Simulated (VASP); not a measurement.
Crystal: TaRh3N4.

```
CELL_PARAMETERS angstrom
4.54000 0.00000 0.00000
0.00000 4.54000 0.00000
0.00000 0.00000 4.54000
ATOMIC_POSITIONS crystal
Ta 0.00000 0.00000 0.00000
Rh 0.50000 0.00000 0.50000
Rh 0.50000 0.50000 0.00000
Rh 0.00000 0.50000 0.50000
N 0.50000 0.00000 0.00000
N 0.50000 0.50000 0.50000
N 0.00000 0.50000 0.00000
N 0.00000 0.00000 0.50000
```

| Quantity | Value |
| --- | --- |
| Program | VASP 6.6.1 |
| Task | relaxation of cell and atoms |
| Functional | PBE |
| Potentials or basis | VASP PAW PBE potentials, release 64 (Ta_pv, Rh_pv, N) |
| Cutoff | 600 eV |
| k mesh | 3 × 3 × 3 |
| Occupations | gaussian, width 0.15 eV |
| Spin | collinear spin, ferromagnetic start |
| Starting moments | [0.0, 1.0, 1.0, 1.0, 0.0, 0.0, 0.0, 0.0] μB |

At the start: pressure -26.8 GPa; volume 11.70 Å³/atom.

How do energy, volume and symmetry change on relaxing?

Over 4 steps the energy falls by 129.7 meV/atom and the volume is 10.33 Å³/atom (-11.6 %); space group Pm-3m (No. 221, to 0.1 Å) before and after; moment 0.00 μB per cell.

Step by step:
```csv
step,energy change (eV),largest force (eV/Å),pressure (GPa),volume (Å³)
1,0.0000,0.0000,-26.84,93.58
2,1.5779,0.0000,75.53,69.47
3,-1.0355,0.0000,-1.62,83.04
4,-1.0377,0.0000,-0.38,82.68
```

Final structure:
```cif
data_structure
_symmetry_space_group_name_H-M 'P 1'
_symmetry_Int_Tables_number 1
_cell_length_a 4.3565
_cell_length_b 4.3565
_cell_length_c 4.3565
_cell_angle_alpha 90.000
_cell_angle_beta 90.000
_cell_angle_gamma 90.000
_cell_volume 82.68
loop_
_atom_site_label
_atom_site_type_symbol
_atom_site_fract_x
_atom_site_fract_y
_atom_site_fract_z
_atom_site_occupancy
Ta1 Ta 0.00000 0.00000 0.00000 1
Rh1 Rh 0.50000 0.00000 0.50000 1
Rh2 Rh 0.50000 0.50000 0.00000 1
Rh3 Rh 0.00000 0.50000 0.50000 1
N1 N 0.50000 0.00000 0.00000 1
N2 N 0.50000 0.50000 0.50000 1
N3 N 0.00000 0.50000 0.00000 1
N4 N 0.00000 0.00000 0.50000 1
```

Caveat: the k points lie up to 0.48 Å⁻¹ apart in the final cell, too coarse for converged energies and pressures of a metal.

Timing: the PBE cell relaxation behind this (8 atoms in its input) took 4.1 min of wall time on one MPI rank of Intel Xeon 8259CL. Command: `mpirun -np 1 vasp_std > vasp.out`. The host was shared with other jobs.
